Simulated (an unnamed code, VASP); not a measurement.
## Rb in VASP and in the unnamed code

```
CELL_PARAMETERS angstrom
0.00000 5.20626 5.20626
5.20626 0.00000 5.20626
5.20626 5.20626 0.00000
ATOMIC_POSITIONS crystal
Rb 0.87500 0.87500 0.87500
Rb 0.12500 0.12500 0.12500
```

Change from the starting cell: volume scaled by 1, norm-conserving files.

Alike in both runs: task single point; functional PBE; k mesh 7 × 7 × 7; occupations fermi-dirac, width 0.08 eV; no spin polarisation.

```csv
,VASP,unnamed code
version,VASP 6.6.1,unnamed code
potentials or method,"VASP PAW PBE potentials, release 64 (Rb_sv)",scalar-relativistic
plane-wave cutoff (eV),520,630
valence electrons in the cell,18,18
```

|  | VASP | unnamed code | unnamed code less VASP |
| --- | --- | --- | --- |
| pressure (GPa) | 0.0 | 0.0 | 0.00 |

With one functional, cell and mesh, what is left measures potentials, basis and numerics.

How long it took:

|  | VASP | unnamed code |
| --- | --- | --- |
| wall time | not given | 7.6 s |
| run on | 1 core | 1 thread |
| processor | Intel Xeon 6975P-C (Granite Rapids) | Arm Neoverse V1 |
| launch command | `mpirun -np 1 vasp_std > vasp.out` | `dft run input.yaml --threads 1 --pin off --max-ram 2048MiB --backend cpu --events-out ev --progress --plain --runs-dir out` |

Each run was timed once on a shared host, so it is rough. A run may also have computed things that aren't shown. The unnamed code was a development build. These times show the scale of the cost.
